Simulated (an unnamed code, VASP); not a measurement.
# One calculation of SnO2, two programs

File POSCAR:

```
SnO2
1.0
    3.0621037128      0.0000000000      0.0000000000
   -1.5310518564      2.6518596043      0.0000000000
    0.0000000000      0.0000000000     28.8864204808
Sn O
1 2
Direct
    0.3333333333      0.6666666667      0.3115650832
    0.6666666667      0.3333333333      0.3533665693
    0.6666666667      0.3333333333      0.2697635971
```

The input INCAR.step1:

```
SYSTEM = SnO2
ALGO = Normal ; DIPOL = 0.5 0.5 0.312
EDIFF = 1E-5 ; ENCUT = 1100
GGA = PE ; GGA_COMPAT = .False.
IDIPOL = 3 ; ISMEAR = 0
LASPH = .True. ; LCHARG = .False.
LDIPOL = .True. ; LREAL = .False.
LWAVE = .True. ; NBANDS = 20
NELM = 120 ; NELMDL = -8
PREC = Accurate ; SIGMA = 0.01
```

INCAR.step2

```
SYSTEM = SnO2
ALGO = Normal ; DIPOL = 0.5 0.5 0.312
EDIFF = 1E-6 ; ENCUT = 1100
GGA_COMPAT = .False. ; IDIPOL = 3
ISIF = 2 ; ISMEAR = 0
ISTART = 1 ; LASPH = .True.
LCHARG = .False. ; LDIPOL = .True.
LMIXTAU = .True. ; LREAL = .False.
LWAVE = .False. ; METAGGA = R2SCAN
NBANDS = 20 ; NELM = 120
PREC = Accurate ; SIGMA = 0.01
```

KPOINTS

```
k-points
0
Gamma
  12 12 1
  0 0 0
```

Input for the unnamed code:

```yaml
crystal:
  lattice:
    - [3.0621037128, 0.0, 0.0]
    - [-1.5310518564, 2.6518596043, 0.0]
    - [0.0, 0.0, 28.8864204808]
  atoms:
    - { symbol: Sn, position: [0.3333333333, 0.6666666667, 0.3115650832] }
    - { symbol: O, position: [0.6666666667, 0.3333333333, 0.3533665693] }
    - { symbol: O, position: [0.6666666667, 0.3333333333, 0.2697635971] }
  periodic: [true, true, false]
kpoints:
  mp_grid: { grid: [12, 12, 1] }
  band_path:
    path: [[0.0, 0.0, 0.0], [0.5, 0.0, 0.0], [0.3333333333, 0.3333333333, 0.0]]
    npoints: 1
hamiltonian:
  xc: r2scan
scf:
  occupations: { method: fixed }
  n_extra_bands: 4
output:
  forces: true
  stress: true
  eigenvalues: true
```

Alike in both runs: task single point; functional r2SCAN; k mesh 12 × 12 × 1; no spin polarisation.

|  | VASP | unnamed code |
| --- | --- | --- |
| version | VASP 6.6.1 | unnamed code |
| potentials or method | VASP PAW PBE potentials, release 64 (Sn_d, O_h) | plane waves, PAW |
| plane-wave cutoff (eV) | 1100 | 500 |
| occupations | gaussian, width 0.01 eV | fixed |
| valence electrons in the cell | 26 | 26 |

The unnamed code gave:

- gap on the k mesh at the Fermi level (eV): 1.04
- rms of the force components (eV/Å): 0.001

Task: Estimate VASP's values.

Result: gap on the k mesh at the Fermi level (eV): 1.06; rms of the force components (eV/Å): 0.047.

VASP's potentials were made for PBE, not for r2SCAN. Atom by atom the forces differ by 0.046 eV/Å (rms over components).

How long it took:

|  | unnamed code | VASP |
| --- | --- | --- |
| wall time | 22 s | not given |
| run on | 1 thread | 1 core |
| processor | AMD EPYC 7R13 (Zen 3) | Intel Xeon Platinum 8488C (Sapphire Rapids) |
| launch command | `dft run input.yaml --threads 1 --pin off --max-ram 29491MiB --backend cpu --events-out ev --progress --plain --runs-dir out` | `mpirun -np 1 vasp_std > vasp.out` |

Each run was timed once on a shared host, so it is rough. A time includes anything else that the run computed. The unnamed code was a development build.
